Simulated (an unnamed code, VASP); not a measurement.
# One calculation of Al, two programs

```
CELL_PARAMETERS angstrom
3.28998 1.89947 5.61075
-3.28998 1.89947 5.61075
0.00000 -3.79895 5.61075
ATOMIC_POSITIONS crystal
Al 0.01019 0.65361 0.01019
Al 0.01019 0.01019 0.65361
Al 0.65361 0.01019 0.01019
Al 0.98981 0.34639 0.98981
Al 0.34639 0.98981 0.98981
Al 0.98981 0.98981 0.34639
Al 0.22118 0.63060 0.22118
Al 0.22118 0.22118 0.63060
Al 0.63060 0.22118 0.22118
Al 0.77882 0.36940 0.77882
Al 0.36940 0.77882 0.77882
Al 0.77882 0.77882 0.36940
```

Alike in both runs: task relaxation of cell and atoms; functional PBE; k mesh 3 × 3 × 3; occupations gaussian, width 0.1 eV; no spin polarisation.

|  | VASP | unnamed code |
| --- | --- | --- |
| version | VASP 6.6.1 | unnamed code |
| potentials or method | VASP PAW PBE potentials, release 64 (Al), cutoff 600 eV | scalar-relativistic, plane waves, PAW |
| valence electrons in the cell | 36 | 36 |

|  | VASP | unnamed code | unnamed code less VASP |
| --- | --- | --- | --- |
| gap on the k mesh at the Fermi level, each at its own relaxed structure (eV) | none | none | - |
| relaxed volume (Å³/atom) | 23.63 | 23.44 | -0.186 |
| relaxed cell length with the largest relative difference (Å) | 7.681 | 7.660 | -0.0213 |

A gap of «none» marks a metal or a gap that the smearing closes.

The k mesh is coarse, so the values compare programs but aren't converged. Noted on VASP's run: the volume moved by over 15 %.
